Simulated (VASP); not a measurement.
Input of a VASP 6.6.1 run:

Contents of POSCAR:

```
As
1.0
    1.7931701198      1.0352872514      5.1241628588
   -1.7931701198      1.0352872514      5.1241628588
    0.0000000000     -2.0705745028      5.1241628588
As
2
Direct
    0.2111156731      0.2111156731      0.2111156731
    0.7888843269      0.7888843269      0.7888843269
```

INCAR.step1

```
  PREC = Accurate
  ENCUT = 560
  ISMEAR = 0
  SIGMA = 0.05
  LREAL = False
  LASPH = True
  NELM = 120
  NBANDS = 22
  GGA = PE
  ALGO = Normal
  EDIFF = 1E-5
  LWAVE = True
  LCHARG = False
  GGA_COMPAT = False
```

File INCAR.step2:

```
  PREC = Accurate
  ENCUT = 560
  EDIFF = 1E-6
  ISMEAR = 0
  SIGMA = 0.05
  LREAL = False
  LASPH = True
  NELM = 120
  ALGO = Normal
  ISIF = 2
  LWAVE = False
  LCHARG = False
  METAGGA = R2SCAN
  LMIXTAU = True
  NBANDS = 22
  ISTART = 1
  GGA_COMPAT = False
```

Contents of KPOINTS:

```
regular mesh
0
Gamma
  14 14 14
```

Potentials or basis: VASP PAW PBE potentials, release 64 (As_d).

The run is started by

```sh
$ cat potpaw_PBE.64/As_d/POTCAR > POTCAR
$ cp INCAR.step1 INCAR
$ mpirun -np 1 vasp_std > vasp.out
$ cp INCAR.step2 INCAR
$ mpirun -np 1 vasp_std > vasp.out
```

Task: What does it give for the pressure?

Result: 0.1 GPa.

Task: What does it give for the largest force?

Result: 0.032 eV/Å.

Task: What does it give for the band gap on the k mesh?

Result: 0.65 eV (least direct gap 1.28 eV).

Forces in eV/Å, atoms in the order of the input:
```
As   0.000  0.000  0.032
As   0.000  0.000 -0.032
```

Caveat: the PAW data sets were made with another functional, which shifts forces and pressure a little. A k mesh can miss the band edges.

Time and hardware: the r2SCAN single point behind this (2 atoms in its input) took 34 min (wall time) on one MPI rank of Intel Xeon Platinum 8488C (Sapphire Rapids). The host was shared with other jobs.
